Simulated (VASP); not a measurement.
Set up this calculation in VASP 6.6.1, as the native input.

- Task: single point
- Functional: PBE
- Dispersion: D3(BJ)
- Potentials or basis: VASP PAW PBE potentials, release 64 (W_sv, O, S)
- Cutoff: 520 eV
- k mesh: 12 × 12 × 1
- Occupations: gaussian, width 0.02 eV
- Spin: no spin polarisation
- Dipole correction: yes
- Further INCAR settings: ALGO = Normal; EDIFF = 1e-06; NBANDS = 20; NELMDL = -8

The structure of WSO lies in POSCAR:

```
WSO
1.0
    2.9885480746      0.0000000000      0.0000000000
   -1.4942740373      2.5881585530      0.0000000000
    0.0000000000      0.0000000000     32.0000000000
W O S
1 1 1
Direct
    0.0000000000      0.0000000000      0.5048703593
    0.3333333333      0.6666666667      0.5414198611
    0.3333333333      0.6666666667      0.4537097796
```

These files were run (other wordings do the same):

INCAR

```
ALGO = Normal
DIPOL = 0.5 0.5 0.500
EDIFF = 1E-6
ENCUT = 520
GGA = PE
GGA_COMPAT = False
IDIPOL = 3
ISIF = 2
ISMEAR = 0
IVDW = 12
LASPH = True
LCHARG = False
LDIPOL = True
LREAL = False
LWAVE = False
NBANDS = 20
NELM = 120
NELMDL = -8
PREC = Accurate
SIGMA = 0.02
```

KPOINTS

```
k-points
0
Gamma
  12 12 1
```

Potentials or basis: VASP PAW PBE potentials, release 64 (W_sv, O, S).

Run with:

```bash
$ cat potpaw_PBE.64/W_sv/POTCAR potpaw_PBE.64/O/POTCAR potpaw_PBE.64/S/POTCAR > POTCAR
$ mpirun -np 1 vasp_std > vasp.out
```

Results of the run:

The largest force is 0.149 eV/Å and the band gap on the k mesh is 1.66 eV (least direct gap 2.41 eV). The dispersion energy per atom is -0.232 eV.

Caveat: spin-orbit coupling is left out, which moves the levels of the heavy elements.

Run time: 2.8 min on 1 thread of Intel Xeon 8481C, on a shared host, peak memory 0.44 GiB.
